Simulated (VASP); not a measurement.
The system is AlAs4.

```
CELL_PARAMETERS angstrom
4.51307 0.00000 0.00000
0.00000 4.51307 0.00000
0.00000 0.00000 6.05377
ATOMIC_POSITIONS crystal
Al 0.00000 0.00000 0.00000
As 0.50000 0.00000 0.00000
As 0.00000 0.50000 0.00000
As 0.50000 0.00000 0.50000
As 0.00000 0.50000 0.50000
```

The cell was generated, and may not be a known phase.

* Program: VASP 6.6.1
* Task: relaxation of cell and atoms
* Functional: PBE
* Potentials or basis: VASP PAW PBE potentials, release 64 (Al, As)
* Cutoff: 500 eV
* k mesh: 4 × 4 × 3
* Occupations: gaussian, width 0.2 eV
* Spin: no spin polarisation

At the start: pressure 1.6 GPa; volume 24.66 Å³/atom.

Problem. Where does the relaxation end?

Solution. Over 8 steps the energy falls by 244.2 meV/atom and the volume is 24.26 Å³/atom (-1.6 %); space group P4/mmm (No. 123, to 0.1 Å) before and after.

Step by step:
```tsv
step	energy change (eV)	largest force (eV/Å)	pressure (GPa)	volume (Å³)
1	0.0000	0.0000	1.60	123.30
2	-1.1174	0.0000	-2.57	126.84
3	-1.1605	0.0000	-2.64	127.22
4	-1.1378	0.0000	-2.24	127.84
5	-1.1687	0.0000	-2.61	127.40
6	-1.1980	0.0000	1.01	119.94
7	-1.2132	0.0000	-0.43	122.57
8	-1.2209	0.0000	-0.01	121.29
```

Final structure:
```xyz
5
Lattice="4.7720 0.0000 0.0000 0.0000 4.7720 0.0000 0.0000 0.0000 5.3263" Properties=species:S:1:pos:R:3 pbc="T T T"
Al    0.0000    0.0000    0.0000
As    2.3860    4.7720    5.3263
As    0.0000    2.3860    5.3263
As    2.3860    0.0000    2.6631
As    0.0000    2.3860    2.6631
```

Caveat: an odd number of electrons without spin polarisation forces a metal; a magnetic or distorted state may lie lower.

Timing: the PBE cell relaxation behind this (5 atoms in its input) took 2.5 min on one MPI rank of Intel Xeon (Emerald Rapids). Command: `mpirun -np 1 vasp_std > vasp.out`. The host was shared, so the time is rough.
